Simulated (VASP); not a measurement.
# InP in VASP: single point with PBE+D3(BJ)

Aim: the single point of InP with PBE+D3(BJ).

Everything below comes from runs of VASP 6.6.1. Logs are shortened: lines on timing, memory, paths and dates and some standing lists are left out, and cuts for length are marked.

### Step 1. The cell of the first run

The cell holds a slab with vacuum, 24 atoms: a = 8.316 Å, b = 8.316 Å, c = 18.638 Å, α = 90.00°, β = 90.00°, γ = 60.00°.

### Step 2. Single point, PBE+D3(BJ)

INCAR reads:

```
PREC = Accurate ; ENCUT = 520
EDIFF = 1E-6 ; ISMEAR = -1
SIGMA = 0.15 ; LREAL = Auto
LASPH = True ; NELM = 60
ALGO = Normal ; ISIF = 2
LWAVE = False ; LCHARG = False
GGA = PE ; IVDW = 12
NBANDS = 126
```

KPOINTS reads:

```
regular mesh
0
Gamma
  2 2 1
```

POSCAR reads:

```
InP
1.0
    8.3155760000      0.0000000000      0.0000000000
    4.1577880000      7.2015000000      0.0000000000
    0.0000000000      0.0000000000     18.6383440000
In P
12 12
Direct
    0.0000000000      0.0000000000      0.0536528353
   -0.0000027500      0.5000069430      0.0536528353
    0.5000014431      0.0000000000      0.0536528353
    0.4999986931      0.5000069430      0.0536528353
    0.6506395612      0.6837186697      0.2340014757
    0.6344371994      0.1752829272      0.2568200265
    0.1612917369      0.6779004374      0.2486755261
    0.1403663338      0.1487745609      0.2411963209
    0.3435849715      0.3277928209      0.4505496840
    0.3948824464      0.8082482816      0.4477651019
    0.8697856328      0.2590154829      0.4281013378
    0.8113292827      0.8247726168      0.4227199584
    0.1666708597      0.1666597237      0.0991879965
    0.1666681097      0.6666666667      0.0991879965
    0.6666723028      0.1666597237      0.0991879965
    0.6666695528      0.6666666667      0.0991879965
    0.8228338993      0.8178296188      0.2886468884
    0.8079990287      0.3311671180      0.2798800151
    0.3417803001      0.8301048393      0.3004022246
    0.3065002831      0.3377213081      0.2911846675
    0.5512080130      0.4536277164      0.4803913910
    0.5068118755      0.9857807401      0.4917765226
    0.0194082888      0.4554606679      0.4444064344
    0.0496317884      0.9171422620      0.4588122207
```

Potentials or basis: VASP PAW PBE potentials, release 64 (In_d, P).

On the command line:

```sh
cat potpaw_PBE.64/In_d/POTCAR potpaw_PBE.64/P/POTCAR > POTCAR
mpirun -np 1 vasp_std > vasp.out
```

OUTCAR:

```text
PREC = Accurate
   ENCUT = 520
   EDIFF = 1E-6
   ISMEAR = -1
   LREAL = Auto
   LASPH = True
   NELM = 60
   ISIF = 2
   GGA = PE
   IVDW = 12
 IVDW          = 12

 ion  position               nearest neighbor table
   1  0.000  0.000  0.054-  15 2.55  13 2.55  14 2.55
   2  1.000  0.500  0.054-  16 2.55  14 2.55  13 2.55
   3  0.500  0.000  0.054-  13 2.55  15 2.55  16 2.55
   4  0.500  0.500  0.054-  14 2.55  16 2.55  15 2.55
   5  0.651  0.684  0.234-  17 2.43  16 2.52  19 2.55  18 2.68
   6  0.634  0.175  0.257-  18 2.41  20 2.45  17 2.64  15 2.95  11 3.98  12 3.99
   7  0.161  0.678  0.249-  17 2.56  20 2.58  19 2.59  14 2.79   8 3.83
   8  0.140  0.149  0.241-  18 2.50  19 2.57  13 2.67  20 2.72   7 3.83  11 4.00
   9  0.344  0.328  0.451-  23 2.35  21 2.49  22 2.58  20 2.98
  10  0.395  0.808  0.448-  22 2.26  24 2.55  21 2.63  19 2.77  12 3.56
  11  0.870  0.259  0.428-  21 2.51  23 2.52  24 2.53  18 2.82  12 3.88   6 3.98   8 4.00
  12  0.811  0.825  0.423-  17 2.50  22 2.54  24 2.55  23 2.70  10 3.56  11 3.88   6 3.99
  13  0.167  0.167  0.099-   3 2.55   1 2.55   2 2.55   8 2.67
  14  0.167  0.667  0.099-   4 2.55   2 2.55   1 2.55   7 2.79
  15  0.667  0.167  0.099-   1 2.55   3 2.55   4 2.55   6 2.95
  16  0.667  0.667  0.099-   5 2.52   2 2.55   4 2.55   3 2.55
  17  0.823  0.818  0.289-   5 2.43  12 2.50   7 2.56   6 2.64
  18  0.808  0.331  0.280-   6 2.41   8 2.50   5 2.68  11 2.82
  19  0.342  0.830  0.300-   5 2.55   8 2.57   7 2.59  10 2.77
  20  0.307  0.338  0.291-   6 2.45   7 2.58   8 2.72   9 2.98
  21  0.551  0.454  0.480-   9 2.49  11 2.51  10 2.63
  22  0.507  0.986  0.492-  10 2.26  12 2.54   9 2.58
  23  0.019  0.455  0.444-   9 2.35  11 2.52  12 2.70
  24  0.050  0.917  0.459-  11 2.53  12 2.55  10 2.55

  LATTYP: Found a hexagonal cell.
 ALAT       =     8.3155759454
 C/A-ratio  =     2.2413774010

  Lattice vectors:

 A1 = (  -4.1577880000,  -7.2015000000,   0.0000000000)
 A2 = (   8.3155760000,   0.0000000000,   0.0000000000)
 A3 = (   0.0000000000,   0.0000000000,  18.6383440000)

Analysis of symmetry for initial positions (statically):
=====================================================================
 Subroutine PRICEL returns:
 Original cell was already a primitive cell.

 Routine SETGRP: Setting up the symmetry group for a
 hexagonal supercell.

 Subroutine GETGRP returns: Found  1 space group operations
 (whereof  1 operations were pure point group operations)
 out of a pool of 24 trial point group operations.

The static configuration has the point symmetry C_1 .

Analysis of symmetry for dynamics (positions and initial velocities):
=====================================================================
 Subroutine PRICEL returns:
 Original cell was already a primitive cell.

 Routine SETGRP: Setting up the symmetry group for a
 hexagonal supercell.

 Subroutine GETGRP returns: Found  1 space group operations
 (whereof  1 operations were pure point group operations)
 out of a pool of 24 trial point group operations.

The dynamic configuration has the point symmetry C_1 .

 Subroutine INISYM returns: Found  1 space group operations
 (whereof  1 operations are pure point group operations),
 and found     1 'primitive' translations

----------------------------------------------------------------------------------------

                                     Primitive cell

  volume of cell :    1116.1502

  direct lattice vectors                    reciprocal lattice vectors
     8.315576000  0.000000000  0.000000000     0.120256252 -0.069429980  0.000000000
     4.157788000  7.201500000  0.000000000     0.000000000  0.138859960  0.000000000
     0.000000000  0.000000000 18.638344000     0.000000000  0.000000000  0.053652835

  length of vectors
     8.315576000  8.315575945 18.638344000     0.138859959  0.138859960  0.053652835

  position of ions in fractional coordinates (direct lattice)
     0.000000000  0.000000000  0.053652835
     0.999997250  0.500006943  0.053652835
     0.500001443  0.000000000  0.053652835
     0.499998693  0.500006943  0.053652835
     0.650639561  0.683718670  0.234001476
     0.634437199  0.175282927  0.256820027
[... 16 lines left out ...]
     0.019408289  0.455460668  0.444406434
     0.049631788  0.917142262  0.458812221

  ion indices of the primitive-cell ions
   primitive index   ion index
                 1           1
                 2           2
                 3           3
                 4           4
                 5           5
                 6           6
[... 16 lines left out ...]
                23          23
                24          24

----------------------------------------------------------------------------------------

 KPOINTS: regular mesh

Automatic generation of k-mesh.
 Grid dimensions read from file:
 generate k-points for:    2    2    1

 Generating k-lattice:

  Cartesian coordinates                     Fractional coordinates (reciprocal lattice)
     0.060128126 -0.034714990  0.000000000     0.500000000  0.000000000  0.000000000
     0.000000000  0.069429980  0.000000000     0.000000000  0.500000000  0.000000000
     0.000000000  0.000000000  0.053652835     0.000000000  0.000000000  1.000000000

  Length of vectors
     0.069429979  0.069429980  0.053652835

  Shift w.r.t. Gamma in fractional coordinates (k-lattice)
     0.000000000  0.000000000  0.000000000

 Subroutine IBZKPT returns following result:
 ===========================================

 Found      4 irreducible k-points:

 Following reciprocal coordinates:
            Coordinates               Weight
  0.000000  0.000000  0.000000      1.000000
  0.500000  0.000000  0.000000      1.000000
  0.500000  0.500000  0.000000      1.000000
  0.000000  0.500000  0.000000      1.000000
   k-points           NKPTS =      4   k-points in BZ     NKDIM =      4   number of bands    NBANDS=    126
   number of dos      NEDOS =    301   number of ions     NIONS =     24
   total plane-waves  NPLWV = 573440
   dimension x,y,z NGX =    64 NGY =   64 NGZ =  140
   dimension x,y,z NGXF=   128 NGYF=  128 NGZF=  280
   ions per type =              12  12
   NGX,Y,Z   is equivalent  to a cutoff of  12.79, 12.79, 12.49 a.u.
   NGXF,Y,Z  is equivalent  to a cutoff of  25.59, 25.59, 24.97 a.u.
 SYSTEM =  unknown system
   PREC   = accura    normal or accurate (medium, high low for compatibility)
   ISTART =      0    job   : 0-new  1-cont  2-samecut
   ICHARG =      2    charge: 1-file 2-atom 10-const
   ISPIN  =      1    spin polarized calculation?
   LNONCOLLINEAR =      F non collinear calculations
   LSORBIT =      F    spin-orbit coupling
   LASPH  =      T    aspherical Exc in radial PAW
   ENCUT  =  520.0 eV  38.22 Ry    6.18 a.u.  15.46 15.46 34.65*2*pi/ulx,y,z
   NELM   =     60;   NELMIN=  2; NELMDL= -5     # of ELM steps
   EDIFF  = 0.1E-05   stopping-criterion for ELM
   LREAL  =      T    real-space projection
   EDIFFG = 0.1E-04   stopping-criterion for IOM
   NSW    =      0    number of steps for IOM
   IBRION =     -1    ionic relax: 0-MD 1-quasi-New 2-CG
   NFREE  =      0    steps in history (QN), initial steepest desc. (CG)
   ISIF   =      2    stress and relaxation
   ISYM   =      2    0-nonsym 1-usesym 2-fastsym
   POTIM  = 0.5000    time-step for ionic-motion
   TEBEG  =    0.0;   TEEND  =   0.0 temperature during run
   PSTRESS=    0.0 pullay stress
   NELECT =     216.0000    total number of electrons
   NUPDOWN=      -1.0000    fix difference up-down
   EMIN   =  10.00;   EMAX   =-10.00  energy-range for DOS
   EFERMI =   0.00;   METHOD = LEGACY
   ISMEAR =    -1;   SIGMA  =   0.15  broadening in eV -4-tet -1-fermi 0-gaus
   EFERMI_NEDOS =   21; number of points for ismear=-14 and -15
   IALGO  =     38    algorithm
   IMIX   =      4    mixing-type and parameters
     AMIX     =   0.40;   BMIX     =  1.00
     AMIX_MAG =   1.60;   BMIX_MAG =  1.00
  volume/ion in A,a.u.               =      46.51       313.84
  Fermi-wavevector in a.u.,A,eV,Ry     =   0.946931  1.789441 12.200061  0.896679
  Thomas-Fermi vector in A             =   2.074976
   LORBIT       =      0    0 simple, 1 ext, 2 COOP (PROOUT), +10 PAW based schemes
   GGA     = PE    functional components
   LHFCALC =     F    Hartree Fock is set to
   AEXX    =    0.0000 exact exchange contribution
   IVDW    =    12    specifies the selected vdW correction
   LEPSILON=     F    determine dielectric tensor
   LRPA    =     F    only Hartree local field effects (RPA)
 non-spin polarized calculation
  energy-cutoff  :      520.00
  volume of cell :     1116.15
 maximum number of plane-waves:     30069
 NGX is ok and might be reduce to    64

 number of electron     216.0000044 magnetization

 Free energy of the ion-electron system (eV)
  ---------------------------------------------------
  ext. energy  EPLUGINS =         0.00000000
  ---------------------------------------------------
  free energy    TOTEN  =       -91.44386260 eV

  energy without entropy =      -90.57577688  energy(sigma->0) =      -91.00981974

 E-fermi :   0.9900     XC(G=0):  -5.8252

 val. band max:        0.9685943566   @ k =   0.5000   0.0000   0.0000
 cond. band min:       1.0701027423   @ k =   0.0000   0.0000   0.0000
 fundamental gap:      0.1015083857
 Fermi energy:         0.9900446950

 k-point     1 :       0.0000    0.0000    0.0000
  band No.  band energies     occupation
      1     -14.1171      2.00000
      2     -14.1051      2.00000
      3     -14.0912      2.00000
      4     -14.0378      2.00000
      5     -13.9780      2.00000
      6     -13.9731      2.00000
[... 112 lines left out ...]
    119       2.7967      0.00001
    120       2.8932      0.00001

 k-point     2 :       0.5000    0.0000    0.0000
  band No.  band energies     occupation
      1     -14.1045      2.00000
      2     -14.0862      2.00000
      3     -14.0672      2.00000
      4     -14.0536      2.00000
      5     -13.9834      2.00000
      6     -13.9749      2.00000
[... 112 lines left out ...]
    119       3.6182      0.00000
    120       3.6623      0.00000

 k-point     3 :       0.5000    0.5000    0.0000
  band No.  band energies     occupation
      1     -14.1032      2.00000
      2     -14.0846      2.00000
      3     -14.0695      2.00000
      4     -14.0562      2.00000
      5     -13.9822      2.00000
      6     -13.9761      2.00000
[... 112 lines left out ...]
    119       3.5199      0.00000
    120       3.6043      0.00000

 k-point     4 :       0.0000    0.5000    0.0000
  band No.  band energies     occupation
      1     -14.0982      2.00000
      2     -14.0943      2.00000
      3     -14.0673      2.00000
      4     -14.0524      2.00000
      5     -13.9799      2.00000
      6     -13.9737      2.00000
[... 112 lines left out ...]
    119       3.5587      0.00000
    120       3.6806      0.00000
 [bands above 120 left out]

------------------------ aborting loop because EDIFF is reached ----------------------------------------

 Edisp (eV)   -5.67993

 E8    (eV) :    -2.5865

  FORCE on cell =-STRESS in cart. coord.  units (eV):
  Direction    XX          YY          ZZ          XY          YZ          ZX
  --------------------------------------------------------------------------------------
  -------------------------------------------------------------------------------------
  Total      10.22834    -1.57156    -3.43808     2.12399     3.65132     1.88360
  in kB      14.68227    -2.25589    -4.93519     3.04889     5.24129     2.70381
  external pressure =        2.50 kB  Pullay stress =        0.00 kB

 VOLUME and BASIS-vectors are now :
 -----------------------------------------------------------------------------
  energy-cutoff  :      520.00
  volume of cell :     1116.15
      direct lattice vectors                 reciprocal lattice vectors
     8.315576000  0.000000000  0.000000000     0.120256252 -0.069429980  0.000000000
     4.157788000  7.201500000  0.000000000     0.000000000  0.138859960  0.000000000
     0.000000000  0.000000000 18.638344000     0.000000000  0.000000000  0.053652835

 POSITION                                       TOTAL-FORCE (eV/Angst)
 -----------------------------------------------------------------------------------
      0.00000      0.00000      1.00000        -0.106366      0.029969      0.379544
     10.39448      3.60080      1.00000         0.080847      0.000709      0.117750
      4.15780      0.00000      1.00000         0.139012      0.145808      0.327932
      6.23670      3.60080      1.00000        -0.090971     -0.144289      0.296681
      8.25320      4.92380      4.36140        -0.764939     -0.843910      0.550390
      6.00450      1.26230      4.78670        -0.268820     -0.954769     -0.679391
[... 16 lines left out ...]
      2.05510      3.28000      8.28300        -1.136570      1.137785     -0.088170
      4.22600      6.60480      8.55150        -0.242735      0.532638      0.066143
 -----------------------------------------------------------------------------------
    total drift:                                0.014174     -0.024031      0.018299

  FREE ENERGIE OF THE ION-ELECTRON SYSTEM (eV)
  ---------------------------------------------------
  free  energy   TOTEN  =       -97.1237915486 eV

  energy  without entropy=      -96.2557058348  energy(sigma->0) =      -96.68974869
```

Wall time 61 min (1 thread of Intel Xeon Platinum 8259CL at 2.50GHz (Skylake/Cascade Lake), shared host); peak memory 1.2 GiB.

Results:

```
Free energy                : -97.1238 eV
Largest force              : 3.392 eV/Å
Band gap on the k mesh     : 0.10 eV (least direct gap 0.16 eV)
Dispersion energy per atom : -0.237 eV
```

Forces on the atoms (eV/Å):
```
In  -0.106  0.030  0.380
In   0.081  0.001  0.118
In   0.139  0.146  0.328
In  -0.091 -0.144  0.297
In  -0.765 -0.844  0.550
In  -0.269 -0.955 -0.679
In   0.196 -0.357  0.103
In   0.798  0.247  0.422
In   1.080 -0.664 -0.530
In  -2.375 -2.060 -1.273
In   0.059 -0.048 -0.370
In   0.267 -0.696  0.816
P   -0.050 -0.142 -0.143
P    0.041  0.092  0.190
P   -0.080 -0.032  0.021
P   -0.043  0.033 -0.673
P    0.772  0.982 -0.677
P    0.824  0.659  0.341
P   -0.494  0.063 -0.482
P   -0.918  0.071  0.043
P   -0.102  0.558  0.197
P    2.418  1.390  1.046
P   -1.137  1.138 -0.088
P   -0.243  0.533  0.066
```

Caveat: the k points lie up to 0.44 Å⁻¹ apart; there is no dipole correction, which matters where the two faces differ; semilocal functionals underestimate gaps, and a narrow one can read as zero; spin-orbit coupling is left out, which moves the levels of the heavy elements.
